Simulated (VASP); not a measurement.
# Si4Ag in VASP: further runs

Runs on Si4Ag. Level: PBE. Tasks: single point.

All numbers are computed with VASP 6.6.1; they aren't measurements. Logs are shortened: lines on timing, memory, paths and dates and some standing lists are left out, and cuts for length are marked.

### 1 The cell of the first run

The cell holds a slab with vacuum, 5 atoms: a = 3.868 Å, b = 3.868 Å, c = 19.612 Å, α = 90.00°, β = 90.00°, γ = 90.00°.

### 2 Single point, PBE, collinear spin

Input file INCAR:

```
SYSTEM = Si4Ag
PREC = Accurate
ENCUT = 400
EDIFF = 1E-6
ISMEAR = 0
SIGMA = 0.05
LREAL = .False.
LASPH = .True.
NELM = 200
ALGO = Normal
ISIF = 2
LWAVE = .False.
LCHARG = .False.
ISPIN = 2
MAGMOM = 0 0 0 0 1
LORBIT = 11
LMAXMIX = 4
LDIPOL = .True.
IDIPOL = 3
DIPOL = 0.5 0.5 0.350
GGA = PE
NBANDS = 26
GGA_COMPAT = .False.
NELMDL = -8
```

Input file KPOINTS:

```
Automatic mesh
0
Gamma
  7 7 1
  0 0 0
```

Input file POSCAR:

```
Si4Ag
1.0
    3.8675357018      0.0000000000      0.0000000000
    0.0000000000      3.8675357018      0.0000000000
    0.0000000000      0.0000000000     19.6115149105
Si Ag
4 1
Direct
    0.0000000000      0.5000000000      0.2039618060
    0.0000000000      0.0000000000      0.2736851480
    0.5000000000      0.0000000000      0.3452315356
    0.5000000000      0.5000000000      0.4136098077
    0.7500000000      0.7500000000      0.5117245003
```

Potentials or basis: VASP PAW PBE potentials, release 64 (Si, Ag).

Launch:

```
$ cat potpaw_PBE.64/Si/POTCAR potpaw_PBE.64/Ag/POTCAR > POTCAR
$ mpirun -np 1 vasp_std > vasp.out
```

OUTCAR:

```text
SYSTEM = Si4Ag
   PREC = Accurate
   ENCUT = 400
   EDIFF = 1E-6
   ISMEAR = 0
   LREAL = .False.
   LASPH = .True.
   NELM = 200
   ISIF = 2
   ISPIN = 2
   LORBIT = 11
   GGA = PE
   NELMDL = -8

 ion  position               nearest neighbor table
   1  0.000  0.500  0.204-   2 2.37   2 2.37
   2  0.000  0.000  0.274-   1 2.37   1 2.37   3 2.39   3 2.39
   3  0.500  0.000  0.345-   4 2.35   4 2.35   2 2.39   2 2.39
   4  0.500  0.500  0.414-   3 2.35   3 2.35   5 2.36
   5  0.750  0.750  0.512-   4 2.36

  LATTYP: Found a simple tetragonal cell.
 ALAT       =     3.8675357018
 C/A-ratio  =     5.0708038458

  Lattice vectors:

 A1 = (   3.8675357018,   0.0000000000,   0.0000000000)
 A2 = (   0.0000000000,   3.8675357018,   0.0000000000)
 A3 = (   0.0000000000,   0.0000000000,  19.6115149105)

Analysis of symmetry for initial positions (statically):
=====================================================================
 Subroutine PRICEL returns:
 Original cell was already a primitive cell.

 Routine SETGRP: Setting up the symmetry group for a
 simple tetragonal supercell.

 Subroutine GETGRP returns: Found  1 space group operations
 (whereof  1 operations were pure point group operations)
 out of a pool of 16 trial point group operations.

The static configuration has the point symmetry C_1 .

Analysis of symmetry for dynamics (positions and initial velocities):
=====================================================================
 Subroutine PRICEL returns:
 Original cell was already a primitive cell.

 Routine SETGRP: Setting up the symmetry group for a
 simple tetragonal supercell.

 Subroutine GETGRP returns: Found  1 space group operations
 (whereof  1 operations were pure point group operations)
 out of a pool of 16 trial point group operations.

The dynamic configuration has the point symmetry C_1 .

Analysis of structural, dynamic, and magnetic symmetry:
=====================================================================
 Subroutine PRICEL returns:
 Original cell was already a primitive cell.

 Routine SETGRP: Setting up the symmetry group for a
 simple tetragonal supercell.

 Subroutine GETGRP returns: Found  1 space group operations
 (whereof  1 operations were pure point group operations)
 out of a pool of 16 trial point group operations.

The overall configuration has the point symmetry C_1 .

 Subroutine INISYM returns: Found  1 space group operations
 (whereof  1 operations are pure point group operations),
 and found     1 'primitive' translations

----------------------------------------------------------------------------------------

                                     Primitive cell

  volume of cell :     293.3458

  direct lattice vectors                    reciprocal lattice vectors
     3.867535702  0.000000000  0.000000000     0.258562578  0.000000000  0.000000000
     0.000000000  3.867535702  0.000000000     0.000000000  0.258562578  0.000000000
     0.000000000  0.000000000 19.611514910     0.000000000  0.000000000  0.050990452

  length of vectors
     3.867535702  3.867535702 19.611514910     0.258562578  0.258562578  0.050990452

  position of ions in fractional coordinates (direct lattice)
     0.000000000  0.500000000  0.203961806
     0.000000000  0.000000000  0.273685148
     0.500000000  0.000000000  0.345231536
     0.500000000  0.500000000  0.413609808
     0.750000000  0.750000000  0.511724500

  ion indices of the primitive-cell ions
   primitive index   ion index
                 1           1
                 2           2
                 3           3
                 4           4
                 5           5

----------------------------------------------------------------------------------------

 KPOINTS: Automatic mesh

Automatic generation of k-mesh.
[... 27 lines left out ...]
  0.000000  0.285714  0.000000      2.000000
  0.428571  0.000000  0.000000      2.000000
[... 16 lines left out ...]
  0.285714  0.428571  0.000000      2.000000
  0.428571  0.428571  0.000000      2.000000
   k-points           NKPTS =     25   k-points in BZ     NKDIM =     25   number of bands    NBANDS=     26
   number of dos      NEDOS =    301   number of ions     NIONS =      5
   total plane-waves  NPLWV = 100352
   dimension x,y,z NGX =    28 NGY =   28 NGZ =  128
   dimension x,y,z NGXF=    56 NGYF=   56 NGZF=  256
   ions per type =               4   1
   NGX,Y,Z   is equivalent  to a cutoff of  12.04, 12.04, 10.85 a.u.
   NGXF,Y,Z  is equivalent  to a cutoff of  24.07, 24.07, 21.70 a.u.
 SYSTEM =  Si4Ag
   PREC   = accura    normal or accurate (medium, high low for compatibility)
   ISTART =      0    job   : 0-new  1-cont  2-samecut
   ICHARG =      2    charge: 1-file 2-atom 10-const
   ISPIN  =      2    spin polarized calculation?
   LNONCOLLINEAR =      F non collinear calculations
   LSORBIT =      F    spin-orbit coupling
   LASPH  =      T    aspherical Exc in radial PAW
   ENCUT  =  400.0 eV  29.40 Ry    5.42 a.u.   6.31  6.31 31.98*2*pi/ulx,y,z
   NELM   =    200;   NELMIN=  2; NELMDL= -8     # of ELM steps
   EDIFF  = 0.1E-05   stopping-criterion for ELM
   LREAL  =      F    real-space projection
   EDIFFG = 0.1E-04   stopping-criterion for IOM
   NSW    =      0    number of steps for IOM
   IBRION =     -1    ionic relax: 0-MD 1-quasi-New 2-CG
   NFREE  =      0    steps in history (QN), initial steepest desc. (CG)
   ISIF   =      2    stress and relaxation
   ISYM   =      2    0-nonsym 1-usesym 2-fastsym
   POTIM  = 0.5000    time-step for ionic-motion
   TEBEG  =    0.0;   TEEND  =   0.0 temperature during run
   PSTRESS=    0.0 pullay stress
   NELECT =      27.0000    total number of electrons
   NUPDOWN=      -1.0000    fix difference up-down
   EMIN   =  10.00;   EMAX   =-10.00  energy-range for DOS
   EFERMI =   0.00;   METHOD = LEGACY
   ISMEAR =     0;   SIGMA  =   0.05  broadening in eV -4-tet -1-fermi 0-gaus
   EFERMI_NEDOS =   21; number of points for ismear=-14 and -15
   IALGO  =     38    algorithm
   IMIX   =      4    mixing-type and parameters
     AMIX     =   0.40;   BMIX     =  1.00
     AMIX_MAG =   1.60;   BMIX_MAG =  1.00
  volume/ion in A,a.u.               =      58.67       395.92
  Fermi-wavevector in a.u.,A,eV,Ry     =   0.739156  1.396802  7.433566  0.546352
  Thomas-Fermi vector in A             =   1.833251
   LORBIT       =     11    0 simple, 1 ext, 2 COOP (PROOUT), +10 PAW based schemes
   GGA     = PE    functional components
   LHFCALC =     F    Hartree Fock is set to
   AEXX    =    0.0000 exact exchange contribution
   IVDW    =     0    specifies the selected vdW correction
   LEPSILON=     F    determine dielectric tensor
   LRPA    =     F    only Hartree local field effects (RPA)
 spin polarized calculation
 Gauss-broadening in eV      SIGMA  =   0.05
  energy-cutoff  :      400.00
  volume of cell :      293.35
 maximum number of plane-waves:      5352
 NGX is ok and might be reduce to    28

 dipolmoment           0.000000      0.000000      0.017262 electrons x Angstroem

 number of electron      26.9999999 magnetization       0.0003097

 dipolmoment           0.000000      0.000000     -0.161013 electrons x Angstroem

 Free energy of the ion-electron system (eV)
  ---------------------------------------------------
  ext. energy  EPLUGINS =         0.00000000
  ---------------------------------------------------
  free energy    TOTEN  =       -20.38443224 eV

  energy without entropy =      -20.38082645  energy(sigma->0) =      -20.38262934

 E-fermi :  -0.8331     XC(G=0):  -4.4269

 val. band max:       -0.8436335386   @ k =   0.2857   0.2857   0.0000
 cond. band min:      -0.8172280192   @ k =   0.2857   0.0000   0.0000
 fundamental gap:      0.0264055194
 Fermi energy:        -0.8330678204

 spin component 1

 k-point     1 :       0.0000    0.0000    0.0000
  band No.  band energies     occupation
      1     -11.8543      1.00000
      2      -9.8567      1.00000
      3      -7.0461      1.00000
      4      -5.4527      1.00000
      5      -5.3860      1.00000
      6      -5.3090      1.00000
[... 661 lines left out ...]
     24       5.4889      0.00000
     25       6.0867      0.00000

 [... further k-points ...]

 spin component 2

 k-point     1 :       0.0000    0.0000    0.0000
  band No.  band energies     occupation
      1     -11.8542      1.00000
      2      -9.8567      1.00000
      3      -7.0460      1.00000
      4      -5.4527      1.00000
      5      -5.3860      1.00000
      6      -5.3090      1.00000
[... 661 lines left out ...]
     24       5.4878      0.00000
     25       6.0752      0.00000

 [... further k-points ...]

 [bands above 25 left out]

------------------------ aborting loop because EDIFF is reached ----------------------------------------

 vacuum level on the upper side and lower side of the slab       (xc-potential included)        -0.947         0.940

  FORCE on cell =-STRESS in cart. coord.  units (eV):
  Direction    XX          YY          ZZ          XY          YZ          ZX
  --------------------------------------------------------------------------------------
  -------------------------------------------------------------------------------------
  Total       -4.1010494     -1.5692432     -0.2286914      0.3091176     -0.2261873      0.7540833
  in kB      -22.3988529     -8.5707934     -1.2490520      1.6883191     -1.2353757      4.1186045
  external PRESSURE =     -10.7395661 kB  Pullay stress =       0.0000000 kB

 VOLUME and BASIS-vectors are now :
 -----------------------------------------------------------------------------
  energy-cutoff  :      400.00
  volume of cell :      293.35
      direct lattice vectors                 reciprocal lattice vectors
     3.867535702  0.000000000  0.000000000     0.258562578  0.000000000  0.000000000
     0.000000000  3.867535702  0.000000000     0.000000000  0.258562578  0.000000000
     0.000000000  0.000000000 19.611514910     0.000000000  0.000000000  0.050990452

 POSITION                                       TOTAL-FORCE (eV/Angst)
 -----------------------------------------------------------------------------------
      0.00000      1.93377      4.00000        -0.034429      0.022637     -0.046610
      0.00000      0.00000      5.36738         0.050355      0.086101      0.115069
      1.93377      0.00000      6.77051        -0.034613     -0.114138      0.044397
      1.93377      1.93377      8.11151        -0.348116      0.030586     -0.118411
      2.90065      2.90065     10.03569         0.366804     -0.025187      0.005554
 -----------------------------------------------------------------------------------
    total drift:                                0.000189     -0.000070      0.000260

  FREE ENERGIE OF THE ION-ELECTRON SYSTEM (eV)
  ---------------------------------------------------
  free  energy   TOTEN  =       -20.3844322364 eV

  energy  without entropy=      -20.3808264451  energy(sigma->0) =      -20.38262934

 vacuum level on the upper side and lower side of the slab         2.649         4.536

 total charge

# of ion       s       p       d       tot
------------------------------------------
    1        0.866   0.712   0.000   1.578
    2        0.772   0.889   0.000   1.661
    3        0.768   0.886   0.000   1.654
    4        0.811   0.796   0.000   1.607
    5        0.436   0.114   9.235   9.785
--------------------------------------------------
tot          3.653   3.397   9.235  16.285

 magnetization (x)

# of ion       s       p       d       tot
------------------------------------------
    1        0.000   0.000   0.000   0.000
    2       -0.000   0.000   0.000   0.000
    3       -0.000  -0.000   0.000  -0.000
    4        0.000   0.000   0.000   0.000
    5       -0.000   0.000   0.000   0.000
--------------------------------------------------
tot         -0.000   0.000   0.000   0.000
```

Run time: 15 min. Hardware: 1 thread of Intel Xeon 8259CL, shared host; peak memory 0.48 GiB.

Results:

| Item | Value |
| --- | --- |
| Free energy | -20.3844 eV |
| Largest force | 0.369 eV/Å |
| Net moment | 0.00 μB per cell |
| Valence electrons inside the program's atomic spheres | Si 1.58, 1.66, 1.65, 1.61; Ag 9.79 |

Forces on the atoms (eV/Å):
```
Si  -0.034  0.023 -0.047
Si   0.050  0.086  0.115
Si  -0.035 -0.114  0.044
Si  -0.348  0.031 -0.118
Ag   0.367 -0.025  0.006
```

Levels at points of the mesh, in eV from the Fermi level:
Spin up:
```tsv
k point	band 11	band 12	band 13	band 14	band 15	band 16
(0.00, 0.00, 0.00)	-1.88	-0.79	-0.67	0.68	1.10	1.56
```
Spin down:
```csv
k point,band 11,band 12,band 13,band 14,band 15,band 16
"(0.00, 0.00, 0.00)",-1.88,-0.79,-0.67,0.68,1.10,1.56
```

### 3 Single point, PBE, collinear spin

Input file INCAR:

```
SYSTEM = Si4Ag
ALGO = Normal ; DIPOL = 0.5 0.5 0.352
EDIFF = 1E-6 ; ENCUT = 400
GGA = PE ; GGA_COMPAT = .False.
IDIPOL = 3 ; ISIF = 2
ISMEAR = 0 ; ISPIN = 2
LASPH = .True. ; LCHARG = .False.
LDIPOL = .True. ; LMAXMIX = 4
LORBIT = 11 ; LREAL = .False.
LWAVE = .False. ; MAGMOM = 0 0 0 0 1
NBANDS = 26 ; NELM = 200
NELMDL = -8 ; PREC = Accurate
SIGMA = 0.05
```

Input file KPOINTS:

```
k-points
0
Gamma
  7 7 1
  0 0 0
```

Edit POSCAR of step 2 so:

```diff
@@ -12,2 +12,2 @@
     0.5000000000      0.5000000000      0.4136098077
-    0.7500000000      0.7500000000      0.5117245003
+    0.6250000000      0.7500000000      0.5216677557
```

Potentials or basis: VASP PAW PBE potentials, release 64 (Si, Ag).

Launch:

```
$ cat potpaw_PBE.64/Si/POTCAR potpaw_PBE.64/Ag/POTCAR > POTCAR
$ mpirun -np 1 vasp_std > vasp.out
```

OUTCAR:

```text
SYSTEM = Si4Ag
   EDIFF = 1E-6
   ENCUT = 400
   GGA = PE
   ISIF = 2
   ISMEAR = 0
   ISPIN = 2
   LASPH = .True.
   LORBIT = 11
   LREAL = .False.
   NELM = 200
   NELMDL = -8
   PREC = Accurate

 ion  position               nearest neighbor table
   1  0.000  0.500  0.204-   2 2.37   2 2.37
   2  0.000  0.000  0.274-   1 2.37   1 2.37   3 2.39   3 2.39
   3  0.500  0.000  0.345-   4 2.35   4 2.35   2 2.39   2 2.39
   4  0.500  0.500  0.414-   3 2.35   3 2.35   5 2.38
   5  0.625  0.750  0.522-   4 2.38

  LATTYP: Found a simple tetragonal cell.
 ALAT       =     3.8675357018
 C/A-ratio  =     5.0708038458

  Lattice vectors:

 A1 = (   3.8675357018,   0.0000000000,   0.0000000000)
 A2 = (   0.0000000000,   3.8675357018,   0.0000000000)
 A3 = (   0.0000000000,   0.0000000000,  19.6115149105)

Analysis of symmetry for initial positions (statically):
=====================================================================
 Subroutine PRICEL returns:
 Original cell was already a primitive cell.

 Routine SETGRP: Setting up the symmetry group for a
 simple tetragonal supercell.

 Subroutine GETGRP returns: Found  1 space group operations
 (whereof  1 operations were pure point group operations)
 out of a pool of 16 trial point group operations.

The static configuration has the point symmetry C_1 .

Analysis of symmetry for dynamics (positions and initial velocities):
=====================================================================
 Subroutine PRICEL returns:
 Original cell was already a primitive cell.

 Routine SETGRP: Setting up the symmetry group for a
 simple tetragonal supercell.

 Subroutine GETGRP returns: Found  1 space group operations
 (whereof  1 operations were pure point group operations)
 out of a pool of 16 trial point group operations.

The dynamic configuration has the point symmetry C_1 .

Analysis of structural, dynamic, and magnetic symmetry:
[... 180 lines left out ...]
 k-point     1 :       0.0000    0.0000    0.0000
  band No.  band energies     occupation
      1     -11.8506      1.00000
      2      -9.8345      1.00000
      3      -7.0269      1.00000
      4      -5.3792      1.00000
      5      -5.3098      1.00000
      6      -5.1763      1.00000
[... 661 lines left out ...]
     24       5.4621      0.00000
     25       6.0363      0.00000

 [... further k-points ...]

 spin component 2

 k-point     1 :       0.0000    0.0000    0.0000
  band No.  band energies     occupation
      1     -11.8506      1.00000
      2      -9.8345      1.00000
      3      -7.0269      1.00000
      4      -5.3792      1.00000
      5      -5.3098      1.00000
      6      -5.1763      1.00000
[... 661 lines left out ...]
     24       5.4621      0.00000
     25       6.0357      0.00000

 [... further k-points ...]

 [bands above 25 left out]

------------------------ aborting loop because EDIFF is reached ----------------------------------------

 vacuum level on the upper side and lower side of the slab       (xc-potential included)        -1.144         0.814

  FORCE on cell =-STRESS in cart. coord.  units (eV):
  Direction    XX          YY          ZZ          XY          YZ          ZX
  --------------------------------------------------------------------------------------
  -------------------------------------------------------------------------------------
  Total       -4.2010045     -1.6519415     -0.2458869      0.0758597     -0.2067629      0.2499174
  in kB      -22.9447816     -9.0224699     -1.3429694      0.4143256     -1.1292844      1.3649833
  external PRESSURE =     -11.1034070 kB  Pullay stress =       0.0000000 kB

 VOLUME and BASIS-vectors are now :
 -----------------------------------------------------------------------------
  energy-cutoff  :      400.00
  volume of cell :      293.35
      direct lattice vectors                 reciprocal lattice vectors
     3.867535702  0.000000000  0.000000000     0.258562578  0.000000000  0.000000000
     0.000000000  3.867535702  0.000000000     0.000000000  0.258562578  0.000000000
     0.000000000  0.000000000 19.611514910     0.000000000  0.000000000  0.050990452

 POSITION                                       TOTAL-FORCE (eV/Angst)
 -----------------------------------------------------------------------------------
      0.00000      1.93377      4.00000        -0.030156      0.021686     -0.027784
      0.00000      0.00000      5.36738         0.048051      0.078547      0.058112
      1.93377      0.00000      6.77051        -0.031032     -0.116283      0.113796
      1.93377      1.93377      8.11151        -0.089253      0.042921     -0.147614
      2.41721      2.90065     10.23069         0.102389     -0.026870      0.003490
 -----------------------------------------------------------------------------------
    total drift:                                0.000100     -0.000071     -0.000227

  FREE ENERGIE OF THE ION-ELECTRON SYSTEM (eV)
  ---------------------------------------------------
  free  energy   TOTEN  =       -20.2834912740 eV

  energy  without entropy=      -20.2811741149  energy(sigma->0) =      -20.28233269

 vacuum level on the upper side and lower side of the slab         2.401         4.396

 total charge

# of ion       s       p       d       tot
------------------------------------------
    1        0.865   0.713   0.000   1.578
    2        0.774   0.886   0.000   1.659
    3        0.771   0.885   0.000   1.655
    4        0.813   0.792   0.000   1.605
    5        0.439   0.104   9.238   9.782
--------------------------------------------------
tot          3.661   3.379   9.238  16.278

 magnetization (x)

# of ion       s       p       d       tot
------------------------------------------
    1       -0.000   0.000   0.000   0.000
    2       -0.000   0.000   0.000  -0.000
    3       -0.000   0.000   0.000   0.000
    4       -0.000  -0.000   0.000  -0.000
    5       -0.000  -0.000   0.000  -0.000
--------------------------------------------------
tot         -0.000  -0.000   0.000  -0.000
```

Wall time 17 min (1 thread of Intel Xeon 8259CL, shared host); peak memory 0.49 GiB.

Results:

- Free energy: -20.2835 eV
- Largest force: 0.178 eV/Å
- Net moment: 0.00 μB per cell
- Valence electrons inside the program's atomic spheres: Si 1.58, 1.66, 1.60 (each value once); Ag 9.78

Forces on the atoms (eV/Å):
```
Si  -0.030  0.022 -0.028
Si   0.048  0.079  0.058
Si  -0.031 -0.116  0.114
Si  -0.089  0.043 -0.148
Ag   0.102 -0.027  0.003
```
